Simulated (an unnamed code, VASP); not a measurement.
One calculation of BeFe2N2, two programs

```
Be Fe N
1.0
     3.30355    0.00000    0.00000
     0.00000    3.30355    0.00000
     0.00000    0.00000    4.67192
Be Fe N
1 2 2
Direct
  0.00000 0.00000 0.00000
  0.50000 0.50000 0.50000
  0.00000 0.00000 0.50000
  0.50000 0.00000 0.75000
  0.00000 0.50000 0.25000
```

Change from the starting cell: ordered mixture with vacancies on the cation sites of antifluorite (P-4m2, No. 115).

Alike in both runs: task single point; functional PBE; k mesh 6 × 6 × 4; occupations gaussian, width 0.1 eV; collinear spin.

|  | VASP | unnamed code |
| --- | --- | --- |
| version | VASP 6.6.1 | unnamed code |
| potentials or method | VASP PAW PBE potentials, release 64 (Be, Fe, N) | scalar-relativistic, plane waves, PAW |
| plane-wave cutoff (eV) | 520 | 420 |
| valence electrons in the cell | 28 | 44 |

|  | VASP | unnamed code | unnamed code less VASP |
| --- | --- | --- | --- |
| gap on the k mesh at the Fermi level (eV) | none | none | - |
| pressure (GPa) | -20.8 | -15.6 | +5.19 |
| traceless stress, the component that is largest in VASP (GPa) | -4.53 | -5.28 | -0.750 |
| rms of the force components (eV/Å) | 0.331 | 0.154 | -0.1764 |
| net moment per atom (μB) | 0.12 | 0.03 | -0.086 |
| size of the moment on the site where the two differ most (μB) | 0.29 | 1.51 | +1.224 |

Site moments also hang on the region over which each program counts them. Atom by atom the forces differ by 0.176 eV/Å (rms over components). A gap of «none» marks a metal or a gap that the smearing closes. VASP's potentials hold 28 valence electrons a cell and the unnamed code's 44, so a difference there can come from the potentials and not from the codes. The unnamed code's warnings: seeded moment not kept.

How long it took:

- unnamed code: 42 s of wall time on 1 thread of an Intel Xeon at 2.5 GHz (Skylake/Cascade Lake), started by `dft run input.yaml --threads 1 --pin off --max-ram 2560MiB --backend cpu --events-out ev --progress --plain --runs-dir out`.

Each time is that of a single run on a host shared with other jobs, which can slow it. A time includes anything else that the run computed. The unnamed code was a development build.
